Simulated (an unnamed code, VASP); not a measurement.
**One calculation of ZnSe, two programs**

File POSCAR:

```
ZnSe
1.0
    0.0000000000      2.8890690981      2.7651316568
    2.8890690981      0.0000000000      2.7651316568
    2.8890690981      2.8890690981      0.0000000000
Zn Se
1 1
Direct
    0.0000000000      0.0000000000      0.0000000000
    0.2500000000      0.2500000000      0.2500000000
```

The input INCAR.step1:

```
SYSTEM = ZnSe
PREC = Accurate ; ENCUT = 520
EDIFF = 1E-5 ; ISMEAR = 0
SIGMA = 0.01 ; LREAL = .FALSE.
LASPH = .TRUE. ; NELM = 60
ALGO = Normal ; ISIF = 2
LWAVE = .TRUE. ; LCHARG = .FALSE.
NBANDS = 16 ; GGA = PE
KPAR = 4
```

INCAR.step2

```
SYSTEM = ZnSe
PREC = Accurate ; ENCUT = 520
EDIFF = 1E-7 ; ISMEAR = 0
SIGMA = 0.01 ; LREAL = .FALSE.
LASPH = .TRUE. ; NELM = 60
ALGO = Normal ; ISIF = 2
LWAVE = .FALSE. ; LCHARG = .FALSE.
GGA = PE ; LHFCALC = .TRUE.
HFSCREEN = 0.2079 ; PRECFOCK = Normal
NBANDS = 16 ; ISTART = 1
KPAR = 4
```

The input KPOINTS:

```
regular mesh
0
G
  6 6 6
  0 0 0
```

Input for the unnamed code:

```yaml
crystal:
  lattice:
    - [0.0, 2.8890690981, 2.7651316568]
    - [2.8890690981, 0.0, 2.7651316568]
    - [2.8890690981, 2.8890690981, 0.0]
  atoms:
    - { symbol: Zn, position: [0.0, 0.0, 0.0] }
    - { symbol: Se, position: [0.25, 0.25, 0.25] }
kpoints:
  mp_grid: { grid: [6, 6, 6] }
  band_path:
    path:
      - [0.0, 0.0, 0.0]
      - [-0.5, -0.5, 0.0]
      - [-0.375, -0.375, 0.25]
      - [-0.375, 0.0, 0.375]
      - [0.0, 0.0, 0.5]
      - [-0.5, -0.25, 0.25]
    npoints: 1
hamiltonian:
  xc: hse06
scf:
  occupations: { method: fixed }
  n_extra_bands: 4
output:
  forces: true
  stress: true
  eigenvalues: true
```

Change from the starting cell: epitaxial_xy strain +2.0%.

Alike in both runs: task single point; functional HSE06; k mesh 6 × 6 × 6; no spin polarisation.

```csv
,VASP,unnamed code
version,VASP 6.6.1,unnamed code
potentials or method,"VASP PAW PBE potentials, release 64 (Zn, Se)","plane waves, PAW"
plane-wave cutoff (eV),520,420
occupations,"gaussian, width 0.01 eV",fixed
valence electrons in the cell,18,28
```

```csv
,VASP,unnamed code,unnamed code less VASP
gap on the k mesh at the Fermi level (eV),2.23,2.24,+0.011
pressure (GPa),0.2,0.2,-0.02
"traceless stress, the component that is largest in VASP (GPa)",0.99,0.99,-0.002
```

VASP's potentials hold 18 valence electrons a cell and the unnamed code's 28, so a difference there can come from the potentials and not from the codes. The unnamed code's warnings: stress exchange threshold loose, stress scf threshold loose.

Run times:

|  | unnamed code | VASP |
| --- | --- | --- |
| wall time | 74 s | not given |
| run on | 2 threads | 4 cores (one MPI rank each) |
| processor | AMD EPYC 7R13 (Zen 3) | virtual AMD Turin |
| GPUs | 1 NVIDIA H100 GPU | none |
| launch command | not recorded | `mpirun -np 4 vasp_std > vasp.out` |

Each time is that of a single run on a shared host, so it is rough. A time includes anything else that the run computed. The unnamed code was a development build.
